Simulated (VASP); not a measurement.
**BaPtPbSe3: single point with PBE**

Crystal: BaPtPbSe3.

```
Ba Pt Pb Se
1.0
    -3.13383    3.13383    4.98918
     3.13383   -3.13383    4.98918
     3.13383    3.13383   -4.98918
Ba Pt Pb Se
1 1 1 3
Direct
  0.00000 0.00000 0.00000
  0.75000 0.25000 0.50000
  0.50000 0.50000 0.00000
  0.98798 0.48798 0.50000
  0.51202 0.01202 0.50000
  0.25000 0.75000 0.50000
```

The cell was generated, and may not be a known phase.

```yaml
Program: VASP 6.6.1
Task: single point
Functional: PBE
Potentials_or_basis: VASP PAW PBE potentials, release 64 (Ba_sv, Pt, Pb_d, Se)
Cutoff: 500 eV
k_mesh: 3 × 3 × 3
Occupations: gaussian, width 0.15 eV
Spin: no spin polarisation
Dipole_correction: no
Further_INCAR_settings: ALGO = Normal; EDIFF = 1e-06; NBANDS = 35
```

```
Pressure               : 0.3 GPa
Band gap on the k mesh : 0.18 eV
```

Levels at points of the mesh, in eV from the valence-band top:
```tsv
k point	band 23	band 24	band 25	band 26	band 27	band 28	band 29	band 30
(0.00, 0.00, 0.00)	-1.13	-0.95	-0.63	-0.63	1.07	2.13	2.35	3.28
```

Wall time 2.5 min on 1 thread of Intel Xeon 8259CL (shared host), peak memory 0.34 GiB.

Caveat: spin-orbit coupling is left out, which moves the levels of the heavy elements. A k mesh can miss the band edges.
